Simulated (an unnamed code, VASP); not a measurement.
**Ti3Al5 in VASP and in the unnamed code**

The input POSCAR:

```
Ti3Al5
1.0
    3.8982868407     -0.0974571710      0.0000000000
   -0.0974571710      3.8982868407      0.0000000000
    0.0000000000      0.0000000000      8.3249320111
Ti Al
3 5
Direct
    0.0000000000      0.0000000000      0.5000000000
    0.5000000000      0.5000000000      0.0000000000
    0.5000000000      0.5000000000      0.5000000000
    0.0000000000      0.5000000000      0.2513308179
    0.0000000000      0.5000000000      0.7486691821
    0.5000000000      0.0000000000      0.2513308179
    0.5000000000      0.0000000000      0.7486691821
    0.0000000000      0.0000000000      0.0000000000
```

The input INCAR.step1:

```
SYSTEM = Ti3Al5
PREC = Accurate
ENCUT = 520
ISMEAR = 0
SIGMA = 0.15
LREAL = .FALSE.
LASPH = .TRUE.
NELM = 60
NBANDS = 36
GGA = PE
ALGO = Normal
EDIFF = 1E-4
LWAVE = .TRUE.
LCHARG = .FALSE.
```

Contents of INCAR.step2:

```
SYSTEM = Ti3Al5
PREC = Accurate
ENCUT = 520
EDIFF = 1E-6
ISMEAR = 0
SIGMA = 0.15
LREAL = .FALSE.
LASPH = .TRUE.
NELM = 60
ALGO = Normal
ISIF = 2
LWAVE = .FALSE.
LCHARG = .FALSE.
METAGGA = R2SCAN
LMIXTAU = .TRUE.
NBANDS = 36
ISTART = 1
```

File KPOINTS:

```
Automatic mesh
0
G
  10 10 6
  0 0 0
```

Input for the unnamed code:

```yaml
crystal:
  lattice:
    - [3.8982868407, -0.097457171, 0.0]
    - [-0.097457171, 3.8982868407, 0.0]
    - [0.0, 0.0, 8.3249320111]
  atoms:
    - { symbol: Ti, position: [0.0, 0.0, 0.5] }
    - { symbol: Ti, position: [0.5, 0.5, 0.0] }
    - { symbol: Ti, position: [0.5, 0.5, 0.5] }
    - { symbol: Al, position: [0.0, 0.5, 0.2513308179] }
    - { symbol: Al, position: [0.0, 0.5, 0.7486691821] }
    - { symbol: Al, position: [0.5, 0.0, 0.2513308179] }
    - { symbol: Al, position: [0.5, 0.0, 0.7486691821] }
    - { symbol: Al, position: [0.0, 0.0, 0.0] }
basis:
  ecutwfc: 500
kpoints:
  mp_grid: { grid: [10, 10, 6] }
hamiltonian:
  xc: r2scan
scf:
  occupations: { method: gaussian, width: 0.15 }
output:
  forces: true
  stress: true
  eigenvalues: true
```

Change from the starting cell: strain -0.0500 x Voigt [0, 0, 0, 0, 0, 1], atoms carried along.

Alike in both runs: task single point; functional r2SCAN; k mesh 10 × 10 × 6; occupations gaussian, width 0.15 eV; no spin polarisation.

|  | VASP | unnamed code |
| --- | --- | --- |
| version | VASP 6.6.1 | unnamed code |
| potentials or method | VASP PAW PBE potentials, release 64 (Ti_sv, Al) | scalar-relativistic, plane waves, PAW |
| plane-wave cutoff (eV) | 520 | 500 |
| valence electrons in the cell | 51 | 51 |

VASP gave:

| Property | Result |
| --- | --- |
| gap on the k mesh at the Fermi level (eV) | none |
| pressure (GPa) | 0.4 |
| traceless stress, the component that is largest in VASP (GPa) | 5.21 |
| rms of the force components (eV/Å) | 0.006 |

**Question.** What did the unnamed code give for the same quantities?

**Answer.** gap on the k mesh at the Fermi level (eV): none; pressure (GPa): 0.4; traceless stress, the component that is largest in VASP (GPa): 5.21; rms of the force components (eV/Å): 0.001.

VASP's potentials were made for PBE, not for r2SCAN. Atom by atom the forces differ by 0.005 eV/Å (rms over components). A gap of «none» marks a metal or a gap that the smearing closes.

Cost of the runs:

|  | VASP | unnamed code |
| --- | --- | --- |
| wall time | not given | 54 s |
| run on | 1 core | 2 threads |
| processor | Intel Xeon 6975P-C (Granite Rapids) | AMD EPYC 7R43 (Zen 3) |
| launch command | `mpirun -np 1 vasp_std > vasp.out` | `dft run input.yaml --threads 2 --pin off --max-ram 5120MiB --backend cpu --events-out ev --progress --plain --runs-dir out` |

Each time is that of a single run on a shared host, so it is rough. A run may also have computed things that aren't shown. The unnamed code was a development build.
